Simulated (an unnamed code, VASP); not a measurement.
**One calculation of Ta3TiSi8, two programs**

The input POSCAR:

```
Ta3TiSi8
1.0
    4.1938092029     -4.3406706060      0.0000000000
    4.1938092029      4.3406706060      0.0000000000
    0.0000000000      0.0000000000      4.7990882074
Ti Ta Si
1 3 8
Direct
    0.5000000000      0.5000000000      0.0000000000
    0.0000000000      0.0000000000      0.5000000000
    0.0000000000      0.5000000000      0.2523137594
    0.5000000000      0.0000000000      0.7476862406
    0.8450830045      0.8450830045      0.0000000000
    0.3495779242      0.3495779242      0.5000000000
    0.1549169955      0.1549169955      0.0000000000
    0.6504220758      0.6504220758      0.5000000000
    0.6539504082      0.1579525811      0.2458068123
    0.1579525811      0.6539504082      0.7541931877
    0.3460495918      0.8420474189      0.2458068123
    0.8420474189      0.3460495918      0.7541931877
```

The input INCAR.step1:

```
SYSTEM = Ta3TiSi8
PREC = Accurate
ENCUT = 550
ISMEAR = 0
SIGMA = 0.1
LREAL = .FALSE.
LASPH = .TRUE.
NELM = 120
NBANDS = 50
GGA = PE
ALGO = Normal
EDIFF = 1E-5
LWAVE = .TRUE.
LCHARG = .FALSE.
GGA_COMPAT = .FALSE.
```

File INCAR.step2:

```
SYSTEM = Ta3TiSi8
PREC = Accurate
ENCUT = 550
EDIFF = 1E-6
ISMEAR = 0
SIGMA = 0.1
LREAL = .FALSE.
LASPH = .TRUE.
NELM = 120
ALGO = Normal
ISIF = 2
LWAVE = .FALSE.
LCHARG = .FALSE.
METAGGA = R2SCAN
LMIXTAU = .TRUE.
NBANDS = 50
ISTART = 1
GGA_COMPAT = .FALSE.
```

The input KPOINTS:

```
Automatic mesh
0
G
  6 6 8
  0 0 0
```

Input for the unnamed code:

```yaml
crystal:
  lattice:
    - [4.1938092029, -4.340670606, 0.0]
    - [4.1938092029, 4.340670606, 0.0]
    - [0.0, 0.0, 4.7990882074]
  atoms:
    - { symbol: Ti, position: [0.5, 0.5, 0.0] }
    - { symbol: Ta, position: [0.0, 0.0, 0.5] }
    - { symbol: Ta, position: [0.0, 0.5, 0.2523137594] }
    - { symbol: Ta, position: [0.5, 0.0, 0.7476862406] }
    - { symbol: Si, position: [0.8450830045, 0.8450830045, 0.0] }
    - { symbol: Si, position: [0.3495779242, 0.3495779242, 0.5] }
    - { symbol: Si, position: [0.1549169955, 0.1549169955, 0.0] }
    - { symbol: Si, position: [0.6504220758, 0.6504220758, 0.5] }
    - { symbol: Si, position: [0.6539504082, 0.1579525811, 0.2458068123] }
    - { symbol: Si, position: [0.1579525811, 0.6539504082, 0.7541931877] }
    - { symbol: Si, position: [0.3460495918, 0.8420474189, 0.2458068123] }
    - { symbol: Si, position: [0.8420474189, 0.3460495918, 0.7541931877] }
basis:
  ecutwfc: 500
kpoints:
  mp_grid: { grid: [6, 6, 8] }
  band_path:
    path:
      - [[0.0, 0.0, 0.0], [-0.5, 0.5, 0.0], [-0.48336928, 0.51663072, 0.0]]
      - [[0.48336928, 0.48336928, 0.0], [0.0, 0.0, 0.0], [0.0, 0.0, 0.5], [0.48336928, 0.48336928, 0.5]]
      - [[-0.48336928, 0.51663072, 0.5], [-0.5, 0.5, 0.5], [-0.5, 0.5, 0.0]]
      - [[0.0, 0.0, 0.0], [0.0, 0.5, 0.0], [0.0, 0.5, 0.5], [0.0, 0.0, 0.5], [-0.5, 0.5, 0.5]]
    npoints: 10
hamiltonian:
  xc: r2scan
scf:
  occupations: { method: gaussian, width: 0.1 }
  n_extra_bands: 30
output:
  forces: true
  stress: true
  eigenvalues: true
  populations: true
  dos: { projected: true, de: 0.02, nscf_kmesh: { grid: [8, 8, 10] } }
  bader: false
  write_density: true
  write_potential: true
  elf: true
  volumetric_format: npy
```

Alike in both runs: task single point; functional r2SCAN; k mesh 6 × 6 × 8; occupations gaussian, width 0.1 eV; no spin polarisation.

```csv
,VASP,unnamed code
version,VASP 6.6.1,unnamed code
potentials or method,"VASP PAW PBE potentials, release 64 (Ti_sv, Ta_pv, Si)","scalar-relativistic, plane waves, PAW"
plane-wave cutoff (eV),550,500
valence electrons in the cell,77,83
```

The unnamed code gave:

- gap on the k mesh at the Fermi level (eV): none
- pressure (GPa): -3.0
- traceless stress, the component that is largest in VASP (GPa): 0.84
- rms of the force components (eV/Å): 0.032

Problem. Estimate VASP's values.

Solution. gap on the k mesh at the Fermi level (eV): none; pressure (GPa): -2.7; traceless stress, the component that is largest in VASP (GPa): 0.91; rms of the force components (eV/Å): 0.037.

VASP's potentials were made for PBE, not for r2SCAN. Atom by atom the forces differ by 0.005 eV/Å (rms over components). A gap of «none» marks a metal or a gap that the smearing closes. VASP's potentials hold 77 valence electrons a cell and the unnamed code's 83, so a difference there can come from the potentials and not from the codes.

Spin-orbit coupling is off throughout.

How long it took:

|  | unnamed code | VASP |
| --- | --- | --- |
| wall time | 198 s | not given |
| run on | 4 threads | 1 core |
| processor | Arm Neoverse V1 | AMD EPYC 9755 |
| launch command | `dft run input.yaml --threads 4 --pin off --max-ram 8192MiB --backend cpu --events-out ev --progress --plain --runs-dir out` | `mpirun -np 1 vasp_std > vasp.out` |

Each run was timed once on a host shared with other jobs, which can slow it. A run may also have computed things that aren't shown. The unnamed code was a development build.
